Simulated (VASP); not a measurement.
# Ge4MoW (P4/mmm) in VASP: single point with PBE

Aim: the single point of Ge4MoW with PBE.

Everything below comes from runs of VASP 6.6.1. Logs are shortened: lines on timing, memory, paths and dates and some standing lists are left out, and cuts for length are marked.

### 1 The cell of the first run

The structure is tetragonal, space group P4/mmm (No. 123). Conventional cell: a = 3.340 Å, b = 3.340 Å, c = 8.288 Å, α = 90.00°, β = 90.00°, γ = 90.00°. Within 3.6 Å of Ge (site symmetry 4mm) lie 9 Ge at 2.70 to 3.34 Å and 4 W at 2.72 Å and 1 Mo at 2.80 Å. Ge (site symmetry 4mm) has 9 Ge at 2.68 to 3.34 Å and 4 Mo at 2.71 Å and 1 W at 2.81 Å within 3.5 Å. Mo (site symmetry 4/mmm) has 10 Ge at 2.71 to 2.80 Å and 4 Mo at 3.34 Å within 3.6 Å. W (site symmetry 4/mmm) has 10 Ge at 2.72 to 2.81 Å and 4 W at 3.34 Å within 3.6 Å.

### 2 Single point, PBE

Contents of INCAR:

```
SYSTEM = Ge4MoW
PREC     = Accurate       ! precision mode
ENCUT    = 520            ! plane-wave cutoff, eV
EDIFF    = 1E-6           ! SCF threshold, eV
ISMEAR   = 0              ! smearing method
SIGMA    = 0.2            ! smearing width, eV
LREAL    = .FALSE.        ! projectors in reciprocal space
LASPH    = .TRUE.         ! aspherical terms in the spheres
NELM     = 100            ! most SCF steps
ALGO     = Normal         ! electronic algorithm
ISIF     = 2              ! what is computed and relaxed
LWAVE    = .FALSE.        ! write WAVECAR
LCHARG   = .FALSE.        ! write CHGCAR
GGA      = PE             ! functional
NBANDS   = 96             ! bands
```

Contents of KPOINTS:

```
Automatic mesh
0
G
  6 4 4
  0 0 0
```

Contents of POSCAR:

```
Ge4MoW
1.0
    0.0000000000     -3.3397563000      0.0000000000
   -6.6795126000      0.0000000000      0.0000000000
    0.0000000000      0.0000000000     -8.2881637000
Ge Mo W
8 2 2
Direct
    0.0000000000      0.0000000000      0.3372630000
    0.0000000000      0.5000000000      0.3372630000
    0.5000000000      0.7500000000      0.8385530000
    0.5000000000      0.2500000000      0.8385530000
    0.0000000000      0.0000000000      0.6627370000
    0.0000000000      0.5000000000      0.6627370000
    0.5000000000      0.7500000000      0.1614470000
    0.5000000000      0.2500000000      0.1614470000
    0.0000000000      0.0000000000      0.0000000000
    0.0000000000      0.5000000000      0.0000000000
    0.5000000000      0.7500000000      0.5000000000
    0.5000000000      0.2500000000      0.5000000000
```

Potentials or basis: VASP PAW PBE potentials, release 64 (Ge_d, Mo_sv, W_sv).

Run with:

```
cat potpaw_PBE.64/Ge_d/POTCAR potpaw_PBE.64/Mo_sv/POTCAR potpaw_PBE.64/W_sv/POTCAR > POTCAR
mpirun -np 1 vasp_std > vasp.out
```

OUTCAR:

```text
SYSTEM = Ge4MoW
   PREC = Accurate
   ENCUT = 520
   EDIFF = 1E-6
   ISMEAR = 0
   LREAL = .FALSE.
   LASPH = .TRUE.
   NELM = 100
   ISIF = 2
   GGA = PE

 ion  position               nearest neighbor table
   1  0.000  0.000  0.337-   5 2.70  11 2.72  12 2.72  11 2.72  12 2.72   7 2.77   8 2.77   7 2.77
                             8 2.77   9 2.80
   2  0.000  0.500  0.337-   6 2.70  11 2.72  12 2.72  11 2.72  12 2.72   7 2.77   8 2.77   7 2.77
                             8 2.77  10 2.80
   3  0.500  0.750  0.839-   7 2.68   9 2.71  10 2.71   9 2.71  10 2.71   5 2.77   6 2.77   6 2.77
                             5 2.77  11 2.81
   4  0.500  0.250  0.839-   8 2.68   9 2.71  10 2.71   9 2.71  10 2.71   5 2.77   6 2.77   6 2.77
                             5 2.77  12 2.81
   5  0.000  0.000  0.663-   1 2.70  11 2.72  12 2.72  11 2.72  12 2.72   3 2.77   4 2.77   3 2.77
                             4 2.77   9 2.80
   6  0.000  0.500  0.663-   2 2.70  11 2.72  12 2.72  11 2.72  12 2.72   3 2.77   4 2.77   3 2.77
                             4 2.77  10 2.80
   7  0.500  0.750  0.161-   3 2.68   9 2.71  10 2.71   9 2.71  10 2.71   1 2.77   2 2.77   2 2.77
                             1 2.77  11 2.81
   8  0.500  0.250  0.161-   4 2.68   9 2.71  10 2.71   9 2.71  10 2.71   1 2.77   2 2.77   2 2.77
                             1 2.77  12 2.81
   9  0.000  0.000  0.000-   3 2.71   4 2.71   7 2.71   8 2.71   3 2.71   4 2.71   7 2.71   8 2.71
                             1 2.80   5 2.80  10 3.34  10 3.34
  10  0.000  0.500  0.000-   3 2.71   4 2.71   7 2.71   8 2.71   3 2.71   4 2.71   7 2.71   8 2.71
                             2 2.80   6 2.80   9 3.34   9 3.34
  11  0.500  0.750  0.500-   1 2.72   2 2.72   5 2.72   6 2.72   1 2.72   2 2.72   5 2.72   6 2.72
                             3 2.81   7 2.81  12 3.34  12 3.34
  12  0.500  0.250  0.500-   1 2.72   2 2.72   5 2.72   6 2.72   1 2.72   2 2.72   5 2.72   6 2.72
                             4 2.81   8 2.81  11 3.34  11 3.34

  LATTYP: Found a simple orthorhombic cell.
 ALAT       =     3.3397563000
 B/A-ratio  =     2.0000000000
 C/A-ratio  =     2.4816672103

  Lattice vectors:

 A1 = (   0.0000000000,  -3.3397563000,   0.0000000000)
 A2 = (  -6.6795126000,   0.0000000000,   0.0000000000)
 A3 = (   0.0000000000,   0.0000000000,  -8.2881637000)

Analysis of symmetry for initial positions (statically):
=====================================================================
 Subroutine PRICEL returns following result:

  LATTYP: Found a simple tetragonal cell.
 ALAT       =     3.3397563000
 C/A-ratio  =     2.4816672103

  Lattice vectors:

 A1 = (   0.0000000000,  -3.3397563000,   0.0000000000)
 A2 = (  -3.3397563000,   0.0000000000,   0.0000000000)
 A3 = (   0.0000000000,   0.0000000000,  -8.2881637000)

   2 primitive cells build up your supercell.

 Routine SETGRP: Setting up the symmetry group for a
 simple orthorhombic supercell.

 Subroutine GETGRP returns: Found  8 space group operations
 (whereof  8 operations were pure point group operations)
 out of a pool of  8 trial point group operations.

The static configuration has the point symmetry D_2h.

Analysis of symmetry for dynamics (positions and initial velocities):
=====================================================================
 Subroutine PRICEL returns following result:

  LATTYP: Found a simple tetragonal cell.
 ALAT       =     3.3397563000
 C/A-ratio  =     2.4816672103

  Lattice vectors:

 A1 = (   0.0000000000,  -3.3397563000,   0.0000000000)
 A2 = (  -3.3397563000,   0.0000000000,   0.0000000000)
 A3 = (   0.0000000000,   0.0000000000,  -8.2881637000)

   2 primitive cells build up your supercell.

 Routine SETGRP: Setting up the symmetry group for a
 simple orthorhombic supercell.

 Subroutine GETGRP returns: Found  8 space group operations
 (whereof  8 operations were pure point group operations)
 out of a pool of  8 trial point group operations.

The dynamic configuration has the point symmetry D_2h.

 Subroutine INISYM returns: Found  8 space group operations
 (whereof  8 operations are pure point group operations),
 and found     2 'primitive' translations

----------------------------------------------------------------------------------------

                                     Primitive cell

  volume of cell :      92.4459

  direct lattice vectors                    reciprocal lattice vectors
     0.000000000 -3.339756300  0.000000000     0.000000000 -0.299423045  0.000000000
    -3.339756300  0.000000000  0.000000000    -0.299423045  0.000000000  0.000000000
     0.000000000  0.000000000 -8.288163700     0.000000000  0.000000000 -0.120653988

  length of vectors
     3.339756300  3.339756300  8.288163700     0.299423045  0.299423045  0.120653988

  position of ions in fractional coordinates (direct lattice)
     0.000000000  0.000000000  0.337263000
     0.500000000  0.500000000  0.838553000
     0.000000000  0.000000000  0.662737000
     0.500000000  0.500000000  0.161447000
     0.000000000  0.000000000  0.000000000
     0.500000000  0.500000000  0.500000000

  ion indices of the primitive-cell ions
   primitive index   ion index
                 1           1
                 2           3
                 3           5
                 4           7
                 5           9
                 6          11

----------------------------------------------------------------------------------------

 KPOINTS: Automatic mesh

Automatic generation of k-mesh.
 Grid dimensions read from file:
 generate k-points for:    6    4    4

 Generating k-lattice:

  Cartesian coordinates                     Fractional coordinates (reciprocal lattice)
     0.000000000 -0.049903841  0.000000000     0.166666667  0.000000000  0.000000000
    -0.037427881  0.000000000  0.000000000     0.000000000  0.250000000  0.000000000
     0.000000000  0.000000000 -0.030163497     0.000000000  0.000000000  0.250000000

  Length of vectors
     0.049903841  0.037427881  0.030163497

  Shift w.r.t. Gamma in fractional coordinates (k-lattice)
     0.000000000  0.000000000  0.000000000

 Subroutine IBZKPT returns following result:
 ===========================================

 Found     36 irreducible k-points:

 Following reciprocal coordinates:
            Coordinates               Weight
  0.000000  0.000000  0.000000      1.000000
  0.166667  0.000000  0.000000      2.000000
  0.333333  0.000000  0.000000      2.000000
  0.500000  0.000000  0.000000      1.000000
  0.000000  0.250000  0.000000      2.000000
  0.166667  0.250000  0.000000      4.000000
[... 16 lines left out ...]
  0.333333  0.500000  0.250000      4.000000
  0.500000  0.500000  0.250000      2.000000
 [... further k-points ...]
   k-points           NKPTS =     36   k-points in BZ     NKDIM =     36   number of bands    NBANDS=     96
   number of dos      NEDOS =    301   number of ions     NIONS =     12
   total plane-waves  NPLWV =  89600
   dimension x,y,z NGX =    28 NGY =   50 NGZ =   64
   dimension x,y,z NGXF=    56 NGYF=  100 NGZF=  128
   ions per type =               8   2   2
   NGX,Y,Z   is equivalent  to a cutoff of  13.94, 12.44, 12.84 a.u.
   NGXF,Y,Z  is equivalent  to a cutoff of  27.88, 24.89, 25.67 a.u.
 SYSTEM =  Ge4MoW
   PREC   = accura    normal or accurate (medium, high low for compatibility)
   ISTART =      0    job   : 0-new  1-cont  2-samecut
   ICHARG =      2    charge: 1-file 2-atom 10-const
   ISPIN  =      1    spin polarized calculation?
   LNONCOLLINEAR =      F non collinear calculations
   LSORBIT =      F    spin-orbit coupling
   LASPH  =      T    aspherical Exc in radial PAW
   ENCUT  =  520.0 eV  38.22 Ry    6.18 a.u.   6.21 12.42 15.41*2*pi/ulx,y,z
   NELM   =    100;   NELMIN=  2; NELMDL= -5     # of ELM steps
   EDIFF  = 0.1E-05   stopping-criterion for ELM
   LREAL  =      F    real-space projection
   EDIFFG = 0.1E-04   stopping-criterion for IOM
   NSW    =      0    number of steps for IOM
   IBRION =     -1    ionic relax: 0-MD 1-quasi-New 2-CG
   NFREE  =      0    steps in history (QN), initial steepest desc. (CG)
   ISIF   =      2    stress and relaxation
   ISYM   =      2    0-nonsym 1-usesym 2-fastsym
   POTIM  = 0.5000    time-step for ionic-motion
   TEBEG  =    0.0;   TEEND  =   0.0 temperature during run
   PSTRESS=    0.0 pullay stress
   NELECT =     168.0000    total number of electrons
   NUPDOWN=      -1.0000    fix difference up-down
   EMIN   =  10.00;   EMAX   =-10.00  energy-range for DOS
   EFERMI =   0.00;   METHOD = LEGACY
   ISMEAR =     0;   SIGMA  =   0.20  broadening in eV -4-tet -1-fermi 0-gaus
   EFERMI_NEDOS =   21; number of points for ismear=-14 and -15
   IALGO  =     38    algorithm
   IMIX   =      4    mixing-type and parameters
     AMIX     =   0.40;   BMIX     =  1.00
     AMIX_MAG =   1.60;   BMIX_MAG =  1.00
  volume/ion in A,a.u.               =      15.41       103.98
  Fermi-wavevector in a.u.,A,eV,Ry     =   1.585643  2.996430 34.208617  2.514262
  Thomas-Fermi vector in A             =   2.685076
   LORBIT       =      0    0 simple, 1 ext, 2 COOP (PROOUT), +10 PAW based schemes
   GGA     = PE    functional components
   LHFCALC =     F    Hartree Fock is set to
   AEXX    =    0.0000 exact exchange contribution
   IVDW    =     0    specifies the selected vdW correction
   LEPSILON=     F    determine dielectric tensor
   LRPA    =     F    only Hartree local field effects (RPA)
 non-spin polarized calculation
 Gauss-broadening in eV      SIGMA  =   0.20
  energy-cutoff  :      520.00
  volume of cell :      184.89
 maximum number of plane-waves:      5012
 NGX is ok and might be reduce to    28

 number of electron     167.9999933 magnetization

 Free energy of the ion-electron system (eV)
  ---------------------------------------------------
  ext. energy  EPLUGINS =         0.00000000
  ---------------------------------------------------
  free energy    TOTEN  =       -84.33256081 eV

  energy without entropy =      -84.26906460  energy(sigma->0) =      -84.30081270

 E-fermi :  10.0675     XC(G=0): -12.7895

 val. band max:       10.0546326433   @ k =   0.3333   0.0000   0.0000
 cond. band min:      10.0760017922   @ k =   0.3333   0.0000   0.5000
 fundamental gap:      0.0213691489
 Fermi energy:        10.0675195891

 k-point     1 :       0.0000    0.0000    0.0000
  band No.  band energies     occupation
      1     -64.0091      2.00000
      2     -64.0050      2.00000
      3     -50.8188      2.00000
      4     -50.8088      2.00000
      5     -28.3402      2.00000
      6     -28.2205      2.00000
[... 88 lines left out ...]
     95      13.5023      0.00000
     96      13.5025      0.00000

 k-point     2 :       0.1667    0.0000    0.0000
  band No.  band energies     occupation
      1     -64.0081      2.00000
      2     -64.0040      2.00000
      3     -50.8163      2.00000
      4     -50.8064      2.00000
      5     -28.3358      2.00000
      6     -28.2375      2.00000
[... 2167 lines left out ...]
     95      13.4923      0.00000
     96      13.4923      0.00000

 k-point    24 :       0.5000    0.5000    0.2500
  band No.  band energies     occupation
      1     -64.0030      2.00000
      2     -64.0030      2.00000
      3     -50.8039      2.00000
      4     -50.8039      2.00000
      5     -28.3306      2.00000
      6     -28.3306      2.00000
[... 88 lines left out ...]
     95      12.9980      0.00000
     96      12.9980      0.00000

 [... further k-points ...]
[... 5 lines left out ...]
  --------------------------------------------------------------------------------------
  -------------------------------------------------------------------------------------
  Total        0.3396898      0.2081099      0.5152051     -0.0000000      0.0000000      0.0000000
  in kB        2.9435756      1.8033727      4.4645006     -0.0000000      0.0000000      0.0000000
  external PRESSURE =       3.0704829 kB  Pullay stress =       0.0000000 kB

 VOLUME and BASIS-vectors are now :
 -----------------------------------------------------------------------------
  energy-cutoff  :      520.00
  volume of cell :      184.89
      direct lattice vectors                 reciprocal lattice vectors
     0.000000000 -3.339756300  0.000000000     0.000000000 -0.299423045  0.000000000
    -6.679512600  0.000000000  0.000000000    -0.149711522  0.000000000  0.000000000
     0.000000000  0.000000000 -8.288163700     0.000000000  0.000000000 -0.120653988

 POSITION                                       TOTAL-FORCE (eV/Angst)
 -----------------------------------------------------------------------------------
      0.00000      0.00000     -2.79529         0.000000     -0.000000      0.015031
     -3.33976      0.00000     -2.79529         0.000000     -0.000000      0.015031
     -5.00963     -1.66988     -6.95006        -0.000000      0.000000      0.012117
     -1.66988     -1.66988     -6.95006        -0.000000      0.000000      0.012117
      0.00000      0.00000     -5.49287         0.000000      0.000000     -0.015031
     -3.33976      0.00000     -5.49287         0.000000     -0.000000     -0.015031
     -5.00963     -1.66988     -1.33810        -0.000000      0.000000     -0.012117
     -1.66988     -1.66988     -1.33810         0.000000      0.000000     -0.012117
      0.00000      0.00000      0.00000         0.000000     -0.000000     -0.000000
     -3.33976      0.00000      0.00000         0.000000     -0.000000     -0.000000
     -5.00963     -1.66988     -4.14408         0.000000     -0.000000     -0.000000
     -1.66988     -1.66988     -4.14408         0.000000     -0.000000     -0.000000
 -----------------------------------------------------------------------------------
    total drift:                               -0.000000     -0.000000     -0.000000

  FREE ENERGIE OF THE ION-ELECTRON SYSTEM (eV)
  ---------------------------------------------------
  free  energy   TOTEN  =       -84.3325608061 eV

  energy  without entropy=      -84.2690645991  energy(sigma->0) =      -84.30081270
```

It took 16 min on 1 thread of AMD EPYC (Zen 4), shared host; peak memory 0.58 GiB.

What came out:

```
Free energy            : -84.3326 eV
Pressure               : 0.3 GPa
Largest force          : 0.015 eV/Å
Band gap on the k mesh : zero (bands 84 and 85 overlap by 0.65 eV)
```

Forces in eV/Å, atoms in the order of the input:
```
Ge   0.000  0.000  0.015
Ge   0.000  0.000  0.015
Ge   0.000  0.000  0.012
Ge   0.000  0.000  0.012
Ge   0.000  0.000 -0.015
Ge   0.000  0.000 -0.015
Ge   0.000  0.000 -0.012
Ge   0.000  0.000 -0.012
Mo   0.000  0.000  0.000
Mo   0.000  0.000  0.000
W    0.000  0.000  0.000
W    0.000  0.000  0.000
```

Caveat: spin-orbit coupling is left out, which moves the levels of the heavy elements.

The gap in the log of VASP goes by the Fermi energy; the results here count the filled bands.